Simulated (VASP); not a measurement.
# ZnS (F-43m) in VASP: a series of runs

ZnS is run at these levels: PBE; tasks: single point.

All numbers are computed with VASP 6.6.1; they aren't measurements. Logs are shortened: lines on timing, memory, paths and dates and some standing lists are left out, and cuts for length are marked.

## Step 1: The cell of the first run

It takes space group F-43m (No. 216, cubic). Conventional cell: a = 5.404 Å, b = 5.404 Å, c = 5.404 Å, α = 90.00°, β = 90.00°, γ = 90.00°. Within 3.1 Å of Zn (site symmetry -43m) lie 4 S at 2.34 Å. Within 3.1 Å of S (site symmetry -43m) lie 4 Zn at 2.34 Å.

## Step 2: Single point, PBE

INCAR

```
SYSTEM = ZnS
  ALGO = Normal
  EDIFF = 1E-6
  ENCUT = 500
  GGA = PE
  GGA_COMPAT = .FALSE.
  ISIF = 2
  ISMEAR = 0
  LASPH = .TRUE.
  LCHARG = .FALSE.
  LREAL = .FALSE.
  LWAVE = .FALSE.
  NBANDS = 16
  NELM = 120
  PREC = Accurate
  SIGMA = 0.02
```

KPOINTS

```
k-points
0
G
  8 8 8
  0 0 0
```

POSCAR

```
ZnS
1.0
    0.0000000000      2.7020000000      2.7020000000
    2.7020000000      0.0000000000      2.7020000000
    2.7020000000      2.7020000000      0.0000000000
Zn S
1 1
Direct
    0.2500000000      0.2500000000      0.2500000000
    0.0000000000      0.0000000000      0.0000000000
```

Potentials or basis: VASP PAW PBE potentials, release 64 (Zn, S).

Run with:

```bash
> cat potpaw_PBE.64/Zn/POTCAR potpaw_PBE.64/S/POTCAR > POTCAR
> mpirun -np 1 vasp_std > vasp.out
```

OUTCAR:

```text
SYSTEM = ZnS
   EDIFF = 1E-6
   ENCUT = 500
   GGA = PE
   ISIF = 2
   ISMEAR = 0
   LASPH = .TRUE.
   LREAL = .FALSE.
   NELM = 120
   PREC = Accurate

 ion  position               nearest neighbor table
   1  0.250  0.250  0.250-   2 2.34   2 2.34   2 2.34   2 2.34
   2  0.000  0.000  0.000-   1 2.34   1 2.34   1 2.34   1 2.34

  LATTYP: Found a face centered cubic cell.
 ALAT       =     5.4040000000

  Lattice vectors:

 A1 = (   0.0000000000,   2.7020000000,   2.7020000000)
 A2 = (   2.7020000000,   0.0000000000,   2.7020000000)
 A3 = (   2.7020000000,   2.7020000000,   0.0000000000)

Analysis of symmetry for initial positions (statically):
=====================================================================
 Subroutine PRICEL returns:
 Original cell was already a primitive cell.

 Routine SETGRP: Setting up the symmetry group for a
 face centered cubic supercell.

 Subroutine GETGRP returns: Found 24 space group operations
 (whereof 24 operations were pure point group operations)
 out of a pool of 48 trial point group operations.

The static configuration has the point symmetry T_d .

Analysis of symmetry for dynamics (positions and initial velocities):
=====================================================================
 Subroutine PRICEL returns:
 Original cell was already a primitive cell.

 Routine SETGRP: Setting up the symmetry group for a
 face centered cubic supercell.

 Subroutine GETGRP returns: Found 24 space group operations
 (whereof 24 operations were pure point group operations)
 out of a pool of 48 trial point group operations.

The dynamic configuration has the point symmetry T_d .

 Subroutine INISYM returns: Found 24 space group operations
 (whereof 24 operations are pure point group operations),
 and found     1 'primitive' translations

----------------------------------------------------------------------------------------

                                     Primitive cell

  volume of cell :      39.4535

  direct lattice vectors                    reciprocal lattice vectors
     0.000000000  2.702000000  2.702000000    -0.185048113  0.185048113  0.185048113
     2.702000000  0.000000000  2.702000000     0.185048113 -0.185048113  0.185048113
     2.702000000  2.702000000  0.000000000     0.185048113  0.185048113 -0.185048113

  length of vectors
     3.821205046  3.821205046  3.821205046     0.320512733  0.320512733  0.320512733

  position of ions in fractional coordinates (direct lattice)
     0.250000000  0.250000000  0.250000000
     0.000000000  0.000000000  0.000000000

  ion indices of the primitive-cell ions
   primitive index   ion index
                 1           1
                 2           2

----------------------------------------------------------------------------------------

 KPOINTS: k-points

Automatic generation of k-mesh.
 Grid dimensions read from file:
 generate k-points for:    8    8    8

 Generating k-lattice:

  Cartesian coordinates                     Fractional coordinates (reciprocal lattice)
    -0.023131014  0.023131014  0.023131014     0.125000000  0.000000000  0.000000000
     0.023131014 -0.023131014  0.023131014     0.000000000  0.125000000  0.000000000
     0.023131014  0.023131014 -0.023131014     0.000000000  0.000000000  0.125000000

  Length of vectors
     0.040064092  0.040064092  0.040064092

  Shift w.r.t. Gamma in fractional coordinates (k-lattice)
     0.000000000  0.000000000  0.000000000

 Subroutine IBZKPT returns following result:
 ===========================================

 Found     29 irreducible k-points:

 Following reciprocal coordinates:
            Coordinates               Weight
  0.000000  0.000000  0.000000      1.000000
  0.125000  0.000000  0.000000      8.000000
  0.250000  0.000000  0.000000      8.000000
  0.375000  0.000000  0.000000      8.000000
  0.500000  0.000000  0.000000      4.000000
  0.125000  0.125000  0.000000      6.000000
[... 16 lines left out ...]
  0.500000  0.250000  0.125000     48.000000
 -0.375000  0.250000  0.125000     24.000000
 [... further k-points ...]
   k-points           NKPTS =     29   k-points in BZ     NKDIM =     29   number of bands    NBANDS=     16
   number of dos      NEDOS =    301   number of ions     NIONS =      2
   total plane-waves  NPLWV =  21952
   dimension x,y,z NGX =    28 NGY =   28 NGZ =   28
   dimension x,y,z NGXF=    56 NGYF=   56 NGZF=   56
   ions per type =               1   1
   NGX,Y,Z   is equivalent  to a cutoff of  12.18, 12.18, 12.18 a.u.
   NGXF,Y,Z  is equivalent  to a cutoff of  24.36, 24.36, 24.36 a.u.
 SYSTEM =  ZnS
   PREC   = accura    normal or accurate (medium, high low for compatibility)
   ISTART =      0    job   : 0-new  1-cont  2-samecut
   ICHARG =      2    charge: 1-file 2-atom 10-const
   ISPIN  =      1    spin polarized calculation?
   LNONCOLLINEAR =      F non collinear calculations
   LSORBIT =      F    spin-orbit coupling
   LASPH  =      T    aspherical Exc in radial PAW
   ENCUT  =  500.0 eV  36.75 Ry    6.06 a.u.   6.97  6.97  6.97*2*pi/ulx,y,z
   NELM   =    120;   NELMIN=  2; NELMDL= -5     # of ELM steps
   EDIFF  = 0.1E-05   stopping-criterion for ELM
   LREAL  =      F    real-space projection
   EDIFFG = 0.1E-04   stopping-criterion for IOM
   NSW    =      0    number of steps for IOM
   IBRION =     -1    ionic relax: 0-MD 1-quasi-New 2-CG
   NFREE  =      0    steps in history (QN), initial steepest desc. (CG)
   ISIF   =      2    stress and relaxation
   ISYM   =      2    0-nonsym 1-usesym 2-fastsym
   POTIM  = 0.5000    time-step for ionic-motion
   TEBEG  =    0.0;   TEEND  =   0.0 temperature during run
   PSTRESS=    0.0 pullay stress
   NELECT =      18.0000    total number of electrons
   NUPDOWN=      -1.0000    fix difference up-down
   EMIN   =  10.00;   EMAX   =-10.00  energy-range for DOS
   EFERMI =   0.00;   METHOD = LEGACY
   ISMEAR =     0;   SIGMA  =   0.02  broadening in eV -4-tet -1-fermi 0-gaus
   EFERMI_NEDOS =   21; number of points for ismear=-14 and -15
   IALGO  =     38    algorithm
   IMIX   =      4    mixing-type and parameters
     AMIX     =   0.40;   BMIX     =  1.00
     AMIX_MAG =   1.60;   BMIX_MAG =  1.00
  volume/ion in A,a.u.               =      19.73       133.12
  Fermi-wavevector in a.u.,A,eV,Ry     =   1.260290  2.381602 21.610537  1.588330
  Thomas-Fermi vector in A             =   2.393807
   LORBIT       =      0    0 simple, 1 ext, 2 COOP (PROOUT), +10 PAW based schemes
   GGA     = PE    functional components
   LHFCALC =     F    Hartree Fock is set to
   AEXX    =    0.0000 exact exchange contribution
   IVDW    =     0    specifies the selected vdW correction
   LEPSILON=     F    determine dielectric tensor
   LRPA    =     F    only Hartree local field effects (RPA)
 non-spin polarized calculation
 Gauss-broadening in eV      SIGMA  =   0.02
  energy-cutoff  :      500.00
  volume of cell :       39.45
 maximum number of plane-waves:      1018
   NGX = 13   NGY = 13   NGZ = 13

 number of electron      18.0000000 magnetization

 Free energy of the ion-electron system (eV)
  ---------------------------------------------------
  ext. energy  EPLUGINS =         0.00000000
  ---------------------------------------------------
  free energy    TOTEN  =        -6.84684918 eV

  energy without entropy =       -6.84684918  energy(sigma->0) =       -6.84684918

 E-fermi :   2.2214     XC(G=0):  -9.6303

 val. band max:        2.1070353425   @ k =   0.0000   0.0000   0.0000
 cond. band min:       4.2209761444   @ k =   0.0000   0.0000   0.0000
 fundamental gap:      2.1139408019
 Fermi energy:         2.2213696731

 k-point     1 :       0.0000    0.0000    0.0000
  band No.  band energies     occupation
      1     -11.0333      2.00000
      2      -4.2322      2.00000
      3      -4.2322      2.00000
      4      -4.2322      2.00000
      5      -3.7341      2.00000
      6      -3.7341      2.00000
[... 8 lines left out ...]
     15      13.8699      0.00000
     16      13.9775      0.00000

 k-point     2 :       0.1250    0.0000    0.0000
  band No.  band energies     occupation
      1     -10.9166      2.00000
      2      -4.2310      2.00000
      3      -4.2112      2.00000
      4      -4.2112      2.00000
      5      -3.7357      2.00000
      6      -3.7357      2.00000
[... 8 lines left out ...]
     15      13.2779      0.00000
     16      14.7666      0.00000

 k-point     3 :       0.2500    0.0000    0.0000
  band No.  band energies     occupation
      1     -10.6117      2.00000
      2      -4.1837      2.00000
      3      -4.1652      2.00000
      4      -4.1652      2.00000
      5      -3.7325      2.00000
      6      -3.7325      2.00000
[... 8 lines left out ...]
     15      13.0792      0.00000
     16      14.3159      0.00000

 k-point     4 :       0.3750    0.0000    0.0000
  band No.  band energies     occupation
      1     -10.2654      2.00000
      2      -4.1287      2.00000
      3      -4.1287      2.00000
      4      -3.9661      2.00000
      5      -3.7157      2.00000
      6      -3.7156      2.00000
[... 8 lines left out ...]
     15      14.1867      0.00000
     16      14.1867      0.00000
[... 324 lines left out ...]
 k-point    22 :       0.3750    0.2500    0.1250
  band No.  band energies     occupation
      1     -10.3726      2.00000
      2      -4.2089      2.00000
      3      -4.0999      2.00000
      4      -4.0728      2.00000
      5      -3.7564      2.00000
      6      -3.6960      2.00000
[... 8 lines left out ...]
     15      14.8912      0.00000
     16      17.1983      0.00000

 k-point    23 :       0.5000    0.2500    0.1250
  band No.  band energies     occupation
      1     -10.0832      2.00000
      2      -4.1210      2.00000
      3      -4.0690      2.00000
      4      -3.9263      2.00000
      5      -3.7163      2.00000
      6      -3.6611      2.00000
[... 8 lines left out ...]
     15      15.8730      0.00000
     16      16.4280      0.00000

 k-point    24 :      -0.3750    0.2500    0.1250
  band No.  band energies     occupation
      1      -9.9536      2.00000
      2      -4.1049      2.00000
      3      -4.0476      2.00000
      4      -3.7880      2.00000
      5      -3.7216      2.00000
      6      -3.4645      2.00000
[... 8 lines left out ...]
     15      15.5712      0.00000
     16      16.3676      0.00000

 [... further k-points ...]

------------------------ aborting loop because EDIFF is reached ----------------------------------------

  FORCE on cell =-STRESS in cart. coord.  units (eV):
  Direction    XX          YY          ZZ          XY          YZ          ZX
  --------------------------------------------------------------------------------------
  -------------------------------------------------------------------------------------
  Total        0.4315146      0.4315146      0.4315146     -0.0000000      0.0000000     -0.0000000
  in kB       17.5234673     17.5234673     17.5234673     -0.0000000      0.0000000     -0.0000000
  external PRESSURE =      17.5234673 kB  Pullay stress =       0.0000000 kB

 VOLUME and BASIS-vectors are now :
 -----------------------------------------------------------------------------
  energy-cutoff  :      500.00
  volume of cell :       39.45
      direct lattice vectors                 reciprocal lattice vectors
     0.000000000  2.702000000  2.702000000    -0.185048113  0.185048113  0.185048113
     2.702000000  0.000000000  2.702000000     0.185048113 -0.185048113  0.185048113
     2.702000000  2.702000000  0.000000000     0.185048113  0.185048113 -0.185048113

 POSITION                                       TOTAL-FORCE (eV/Angst)
 -----------------------------------------------------------------------------------
      1.35100      1.35100      1.35100        -0.000000     -0.000000     -0.000000
      0.00000      0.00000      0.00000         0.000000      0.000000      0.000000
 -----------------------------------------------------------------------------------
    total drift:                               -0.000000     -0.000000     -0.000000

  FREE ENERGIE OF THE ION-ELECTRON SYSTEM (eV)
  ---------------------------------------------------
  free  energy   TOTEN  =        -6.8468491765 eV

  energy  without entropy=       -6.8468491765  energy(sigma->0) =       -6.84684918
```

Run time: 30 s. Hardware: 1 thread of Intel Xeon 8481C, shared host; peak memory 0.16 GiB.

Results:

```yaml
Free_energy: -6.8468 eV
Pressure: 1.8 GPa
Band_gap_on_the_k_mesh: 2.11 eV
```

## Step 3: Single point, PBE

INCAR

```
  PREC = Accurate
  ENCUT = 500
  EDIFF = 1E-6
  ISMEAR = 0
  SIGMA = 0.02
  LREAL = False
  LASPH = True
  NELM = 120
  ALGO = Normal
  ISIF = 2
  LWAVE = False
  LCHARG = False
  GGA = PE
  NBANDS = 16
  GGA_COMPAT = False
```

KPOINTS

```
regular mesh
0
Gamma
  14 14 14
```

POSCAR is that of step 2.

Potentials or basis: VASP PAW PBE potentials, release 64 (Zn, S).

Run with:

```bash
> cat potpaw_PBE.64/Zn/POTCAR potpaw_PBE.64/S/POTCAR > POTCAR
> mpirun -np 1 vasp_std > vasp.out
```

It took 37 s on 1 thread of Intel Xeon (Emerald Rapids), shared host; peak memory 0.19 GiB.

The run converged. Its results:

| Property | Result |
| --- | --- |
| Free energy | -6.8471 eV |
| Pressure | 1.8 GPa |
| Band gap on the k mesh | 2.11 eV |

Levels at points of the mesh, in eV from the valence-band top:
| k point | band 7 | band 8 | band 9 | band 10 | band 11 | band 12 |
| --- | --- | --- | --- | --- | --- | --- |
| (0.00, 0.00, 0.00) | 0.00 | 0.00 | 0.00 | 2.11 | 6.40 | 6.40 |
| (0.50, 0.00, 0.00) | -5.29 | -0.87 | -0.87 | 3.31 | 6.93 | 6.93 |
| (0.50, 0.50, 0.00) | -4.56 | -2.22 | -2.22 | 3.41 | 4.07 | 10.98 |

A k mesh can miss the band edges. Expect the measured gap to be larger: semilocal functionals such as PBE lack the derivative discontinuity.

[end of part 1 of 2]
